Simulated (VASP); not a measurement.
# SnO in VASP: single point with PBE+D3(BJ)

Aim: the single point of SnO with PBE+D3(BJ).

Everything below comes from runs of VASP 6.6.1. Logs are shortened: lines on timing, memory, paths and dates and some standing lists are left out, and cuts for length are marked.

### Step 1. The cell of the first run

The cell holds a slab with vacuum, 8 atoms: a = 3.820 Å, b = 3.820 Å, c = 22.226 Å, α = 90.00°, β = 90.00°, γ = 90.00°.

### Step 2. Single point, PBE+D3(BJ) (layers slid over each other)

INCAR reads:

```
  PREC = Accurate
  ENCUT = 1000
  EDIFF = 1E-6
  ISMEAR = 0
  SIGMA = 0.05
  LREAL = F
  LASPH = T
  NELM = 120
  ALGO = Normal
  ISIF = 2
  LWAVE = F
  LCHARG = F
  LDIPOL = T
  IDIPOL = 3
  DIPOL = 0.5 0.5 0.399
  GGA = PE
  IVDW = 12
  NBANDS = 50
  GGA_COMPAT = F
  NELMDL = -8
```

KPOINTS reads:

```
regular mesh
0
Gamma
  7 7 1
```

POSCAR reads:

```
SnO
1.0
    3.8201630918      0.0000000000      0.0000000000
    0.0000000000      3.8201630918      0.0000000000
    0.0000000000      0.0000000000     22.2260821141
Sn O
4 4
Direct
    0.7500000000      0.2500000000      0.2024648328
    0.2500000000      0.7500000000      0.3087832134
    0.5000000000      1.2500000000      0.4887519537
    0.0000000000      1.7500000000      0.5950703343
    0.2500000000      0.2500000000      0.2556240231
    0.7500000000      0.7500000000      0.2556240231
    0.0000000000      1.2500000000      0.5419111440
    0.5000000000      1.7500000000      0.5419111440
```

Potentials or basis: VASP PAW PBE potentials, release 64 (Sn_d, O_h).

On the command line:

```sh
cat potpaw_PBE.64/Sn_d/POTCAR potpaw_PBE.64/O_h/POTCAR > POTCAR
mpirun -np 1 vasp_std > vasp.out
```

OUTCAR:

```text
PREC = Accurate
   ENCUT = 1000
   EDIFF = 1E-6
   ISMEAR = 0
   LREAL = F
   LASPH = T
   NELM = 120
   ISIF = 2
   GGA = PE
   IVDW = 12
   NELMDL = -8
 IVDW          = 12

 ion  position               nearest neighbor table
   1  0.750  0.250  0.202-   5 2.25   6 2.25   6 2.25   5 2.25   2 3.59   2 3.59   2 3.59   2 3.59

   2  0.250  0.750  0.309-   5 2.25   6 2.25   5 2.25   6 2.25   1 3.59   1 3.59   1 3.59   1 3.59

   3  0.500  0.250  0.489-   7 2.25   8 2.25   8 2.25   7 2.25   4 3.59   4 3.59   4 3.59   4 3.59

   4  0.000  0.750  0.595-   7 2.25   8 2.25   7 2.25   8 2.25   3 3.59   3 3.59   3 3.59   3 3.59

   5  0.250  0.250  0.256-   1 2.25   2 2.25   2 2.25   1 2.25
   6  0.750  0.750  0.256-   1 2.25   2 2.25   1 2.25   2 2.25
   7  0.000  0.250  0.542-   3 2.25   3 2.25   4 2.25   4 2.25
   8  0.500  0.750  0.542-   3 2.25   3 2.25   4 2.25   4 2.25

  LATTYP: Found a simple tetragonal cell.
 ALAT       =     3.8201630918
 C/A-ratio  =     5.8180977042

  Lattice vectors:

 A1 = (   3.8201630918,   0.0000000000,   0.0000000000)
 A2 = (   0.0000000000,   3.8201630918,   0.0000000000)
 A3 = (   0.0000000000,   0.0000000000,  22.2260821141)

Analysis of symmetry for initial positions (statically):
=====================================================================
 Subroutine PRICEL returns:
 Original cell was already a primitive cell.

 Routine SETGRP: Setting up the symmetry group for a
 simple tetragonal supercell.

 Subroutine GETGRP returns: Found  4 space group operations
 (whereof  1 operations were pure point group operations)
 out of a pool of 16 trial point group operations.

The static configuration has the point symmetry C_1 .
 The point group associated with its full space group is C_2h.

Analysis of symmetry for dynamics (positions and initial velocities):
=====================================================================
 Subroutine PRICEL returns:
 Original cell was already a primitive cell.

 Routine SETGRP: Setting up the symmetry group for a
 simple tetragonal supercell.

 Subroutine GETGRP returns: Found  4 space group operations
 (whereof  1 operations were pure point group operations)
 out of a pool of 16 trial point group operations.

The dynamic configuration has the point symmetry C_1 .
 The point group associated with its full space group is C_2h.

 Subroutine INISYM returns: Found  4 space group operations
 (whereof  1 operations are pure point group operations),
 and found     1 'primitive' translations

----------------------------------------------------------------------------------------

                                     Primitive cell

  volume of cell :     324.3596

  direct lattice vectors                    reciprocal lattice vectors
     3.820163092  0.000000000  0.000000000     0.261768929  0.000000000  0.000000000
     0.000000000  3.820163092  0.000000000     0.000000000  0.261768929  0.000000000
     0.000000000  0.000000000 22.226082114     0.000000000  0.000000000  0.044992185

  length of vectors
     3.820163092  3.820163092 22.226082114     0.261768929  0.261768929  0.044992185

  position of ions in fractional coordinates (direct lattice)
     0.750000000  0.250000000  0.202464833
     0.250000000  0.750000000  0.308783213
     0.500000000  0.250000000  0.488751954
     0.000000000  0.750000000  0.595070334
     0.250000000  0.250000000  0.255624023
     0.750000000  0.750000000  0.255624023
     0.000000000  0.250000000  0.541911144
     0.500000000  0.750000000  0.541911144

  ion indices of the primitive-cell ions
   primitive index   ion index
                 1           1
                 2           2
                 3           3
                 4           4
                 5           5
                 6           6
                 7           7
                 8           8

----------------------------------------------------------------------------------------

 KPOINTS: regular mesh

Automatic generation of k-mesh.
 Grid dimensions read from file:
 generate k-points for:    7    7    1

 Generating k-lattice:

  Cartesian coordinates                     Fractional coordinates (reciprocal lattice)
     0.037395561  0.000000000  0.000000000     0.142857143  0.000000000  0.000000000
     0.000000000  0.037395561  0.000000000     0.000000000  0.142857143  0.000000000
     0.000000000  0.000000000  0.044992185     0.000000000  0.000000000  1.000000000

  Length of vectors
     0.037395561  0.037395561  0.044992185

  Shift w.r.t. Gamma in fractional coordinates (k-lattice)
     0.000000000  0.000000000  0.000000000

 Subroutine IBZKPT returns following result:
 ===========================================

 Found     16 irreducible k-points:

 Following reciprocal coordinates:
            Coordinates               Weight
  0.000000  0.000000  0.000000      1.000000
  0.142857  0.000000  0.000000      2.000000
  0.000000  0.142857  0.000000      2.000000
  0.285714  0.000000  0.000000      2.000000
  0.000000  0.285714  0.000000      2.000000
  0.428571  0.000000  0.000000      2.000000
[... 8 lines left out ...]
 -0.285714  0.428571  0.000000      4.000000
  0.428571  0.428571  0.000000      4.000000
   k-points           NKPTS =     16   k-points in BZ     NKDIM =     16   number of bands    NBANDS=     50
   number of dos      NEDOS =    301   number of ions     NIONS =      8
   total plane-waves  NPLWV = 384000
   dimension x,y,z NGX =    40 NGY =   40 NGZ =  240
   dimension x,y,z NGXF=    80 NGYF=   80 NGZF=  480
   ions per type =               4   4
   NGX,Y,Z   is equivalent  to a cutoff of  17.41, 17.41, 17.95 a.u.
   NGXF,Y,Z  is equivalent  to a cutoff of  34.81, 34.81, 35.90 a.u.
 SYSTEM =  unknown system
   PREC   = accura    normal or accurate (medium, high low for compatibility)
   ISTART =      0    job   : 0-new  1-cont  2-samecut
   ICHARG =      2    charge: 1-file 2-atom 10-const
   ISPIN  =      1    spin polarized calculation?
   LNONCOLLINEAR =      F non collinear calculations
   LSORBIT =      F    spin-orbit coupling
   LASPH  =      T    aspherical Exc in radial PAW
   ENCUT  = 1000.0 eV  73.50 Ry    8.57 a.u.   9.85  9.85 57.31*2*pi/ulx,y,z
   NELM   =    120;   NELMIN=  2; NELMDL= -8     # of ELM steps
   EDIFF  = 0.1E-05   stopping-criterion for ELM
   LREAL  =      F    real-space projection
   EDIFFG = 0.1E-04   stopping-criterion for IOM
   NSW    =      0    number of steps for IOM
   IBRION =     -1    ionic relax: 0-MD 1-quasi-New 2-CG
   NFREE  =      0    steps in history (QN), initial steepest desc. (CG)
   ISIF   =      2    stress and relaxation
   ISYM   =      2    0-nonsym 1-usesym 2-fastsym
   POTIM  = 0.5000    time-step for ionic-motion
   TEBEG  =    0.0;   TEEND  =   0.0 temperature during run
   PSTRESS=    0.0 pullay stress
   NELECT =      80.0000    total number of electrons
   NUPDOWN=      -1.0000    fix difference up-down
   EMIN   =  10.00;   EMAX   =-10.00  energy-range for DOS
   EFERMI =   0.00;   METHOD = LEGACY
   ISMEAR =     0;   SIGMA  =   0.05  broadening in eV -4-tet -1-fermi 0-gaus
   EFERMI_NEDOS =   21; number of points for ismear=-14 and -15
   IALGO  =     38    algorithm
   IMIX   =      4    mixing-type and parameters
     AMIX     =   0.40;   BMIX     =  1.00
     AMIX_MAG =   1.60;   BMIX_MAG =  1.00
  volume/ion in A,a.u.               =      40.54       273.61
  Fermi-wavevector in a.u.,A,eV,Ry     =   1.026666  1.940118 14.341131  1.054043
  Thomas-Fermi vector in A             =   2.160571
   LORBIT       =      0    0 simple, 1 ext, 2 COOP (PROOUT), +10 PAW based schemes
   GGA     = PE    functional components
   LHFCALC =     F    Hartree Fock is set to
   AEXX    =    0.0000 exact exchange contribution
   IVDW    =    12    specifies the selected vdW correction
   LEPSILON=     F    determine dielectric tensor
   LRPA    =     F    only Hartree local field effects (RPA)
 non-spin polarized calculation
 Gauss-broadening in eV      SIGMA  =   0.05
  energy-cutoff  :     1000.00
  volume of cell :      324.36
 maximum number of plane-waves:     23352
   NGX = 19   NGY = 19   NGZ =115

 dipolmoment           0.000000      0.000000      0.000039 electrons x Angstroem

 number of electron      79.9999988 magnetization

 dipolmoment           0.000000      0.000000     -0.000001 electrons x Angstroem

 Free energy of the ion-electron system (eV)
  ---------------------------------------------------
  ext. energy  EPLUGINS =         0.00000000
  ---------------------------------------------------
  free energy    TOTEN  =       -45.21916716 eV

  energy without entropy =      -45.21916716  energy(sigma->0) =      -45.21916716

 E-fermi :   0.1532     XC(G=0):  -5.3029

 val. band max:       -0.0801046024   @ k =   0.1429   0.0000   0.0000
 cond. band min:       2.4350289608   @ k =   0.0000   0.0000   0.0000
 fundamental gap:      2.5151335632
 Fermi energy:         0.1531509154

 k-point     1 :       0.0000    0.0000    0.0000
  band No.  band energies     occupation
      1     -20.9656      2.00000
      2     -20.9655      2.00000
      3     -20.6053      2.00000
      4     -20.6052      2.00000
      5     -20.5674      2.00000
      6     -20.5673      2.00000
[... 42 lines left out ...]
     49       5.2647      0.00000
     50       5.3505      0.00000

 k-point     2 :       0.1429    0.0000    0.0000
  band No.  band energies     occupation
      1     -20.9566      2.00000
      2     -20.9565      2.00000
      3     -20.6059      2.00000
      4     -20.6057      2.00000
      5     -20.5692      2.00000
      6     -20.5685      2.00000
[... 734 lines left out ...]
 k-point    16 :       0.4286    0.4286    0.0000
  band No.  band energies     occupation
      1     -20.9064      2.00000
      2     -20.9059      2.00000
      3     -20.8925      2.00000
      4     -20.8919      2.00000
      5     -20.5718      2.00000
      6     -20.5716      2.00000
[... 42 lines left out ...]
     49       6.1100      0.00000
     50       6.4330      0.00000

------------------------ aborting loop because EDIFF is reached ----------------------------------------

 vacuum level on the upper side and lower side of the slab       (xc-potential included)        -0.129        -0.128

 Edisp (eV)   -1.25649

 E8    (eV) :    -0.5561

  FORCE on cell =-STRESS in cart. coord.  units (eV):
  Direction    XX          YY          ZZ          XY          YZ          ZX
  --------------------------------------------------------------------------------------
  -------------------------------------------------------------------------------------
  Total       0.21574     0.26971    -0.19583     0.00000     0.00000     0.18857
  in kB       1.06563     1.33221    -0.96733     0.00000     0.00000     0.93145
  external pressure =        0.48 kB  Pullay stress =        0.00 kB

 VOLUME and BASIS-vectors are now :
 -----------------------------------------------------------------------------
  energy-cutoff  :     1000.00
  volume of cell :      324.36
      direct lattice vectors                 reciprocal lattice vectors
     3.820163092  0.000000000  0.000000000     0.261768929  0.000000000  0.000000000
     0.000000000  3.820163092  0.000000000     0.000000000  0.261768929  0.000000000
     0.000000000  0.000000000 22.226082114     0.000000000  0.000000000  0.044992185

 POSITION                                       TOTAL-FORCE (eV/Angst)
 -----------------------------------------------------------------------------------
      2.86512      0.95504      4.50000        -0.003775     -0.000000     -0.068521
      0.95504      2.86512      6.86304        -0.015061     -0.000000      0.154613
      1.91008      0.95504     10.86304         0.015061      0.000000     -0.154613
      0.00000      2.86512     13.22608         0.003775     -0.000000      0.068521
      0.95504      0.95504      5.68152         0.007587     -0.000000      0.011767
      2.86512      2.86512      5.68152        -0.022527     -0.000000      0.012593
      0.00000      0.95504     12.04456         0.022527      0.000000     -0.012593
      1.91008      2.86512     12.04456        -0.007587     -0.000000     -0.011767
 -----------------------------------------------------------------------------------
    total drift:                                0.000000      0.000000     -0.000083

  FREE ENERGIE OF THE ION-ELECTRON SYSTEM (eV)
  ---------------------------------------------------
  free  energy   TOTEN  =       -46.4756562648 eV

  energy  without entropy=      -46.4756562648  energy(sigma->0) =      -46.47565626

 vacuum level on the upper side and lower side of the slab         4.906         4.907
```

Run time: 16 min. Hardware: 1 thread of Intel Xeon Platinum 8488C (Sapphire Rapids), shared host; peak memory 1 GiB.

Results:

```
Free energy                : -46.4757 eV
Largest force              : 0.155 eV/Å
Band gap on the k mesh     : 2.52 eV (least direct gap 2.54 eV)
Dispersion energy per atom : -0.157 eV
```

Forces on the atoms (eV/Å):
```
Sn  -0.004  0.000 -0.069
Sn  -0.015  0.000  0.155
Sn   0.015  0.000 -0.155
Sn   0.004  0.000  0.069
O    0.008  0.000  0.012
O   -0.023  0.000  0.013
O    0.023  0.000 -0.013
O   -0.008  0.000 -0.012
```

Levels at points of the mesh, in eV from the valence-band top:
```csv
k point,band 37,band 38,band 39,band 40,band 41,band 42,band 43,band 44
"(0.00, 0.00, 0.00)",-1.98,-1.98,-0.66,-0.03,2.52,2.83,2.84,3.87
```

Caveat: the cell differs from its parent crystal (layers slid over each other); spin-orbit coupling is left out, which moves the levels of the heavy elements.
